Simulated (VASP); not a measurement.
Here is a VASP 6.6.1 calculation.

INCAR

```
SYSTEM = CoO
PREC = Accurate
ENCUT = 520
EDIFF = 1E-8
ISMEAR = -1
SIGMA = 0.08
LREAL = .FALSE.
LASPH = .TRUE.
NELM = 150
ALGO = Normal
ISIF = 2
LWAVE = .FALSE.
LCHARG = .FALSE.
ISPIN = 2
MAGMOM = 2 0
LORBIT = 11
LMAXMIX = 4
GGA = PE
LEFG = .TRUE.
NBANDS = 18
```

KPOINTS

```
regular mesh
0
G
  13 13 13
  0 0 0
```

File POSCAR:

```
CoO
1.0
    0.0000000000      2.1517249684      2.1517249684
    2.1517249684      0.0000000000      2.1517249684
    2.1517249684      2.1517249684      0.0000000000
Co O
1 1
Direct
    0.0000000000      0.0000000000      0.0000000000
    0.5000000000      0.5000000000      0.5000000000
```

Potentials or basis: VASP PAW PBE potentials, release 64 (Co, O).

Launch:

```bash
$ cat potpaw_PBE.64/Co/POTCAR potpaw_PBE.64/O/POTCAR > POTCAR
$ mpirun -np 1 vasp_std > vasp.out
```

(1) Predict the pressure.

(2) Predict the site moments.

(3) Predict the net moment.

Results:

(1) -6.7 GPa.

(2) Co +2.57; O +0.30 μB.

(3) 2.92 μB per cell.

Caveat: without QUAD_EFG the Cq values of the log hold for a quadrupole moment of 1 mb, not for the nuclei; a cell with one magnetic atom can't hold antiferromagnetic order, which such compounds often take.

Run time: the VASP run behind this (2 atoms in its input) took 40 s on one MPI rank of Intel Xeon 6975P-C (Granite Rapids). The host was shared with other jobs.
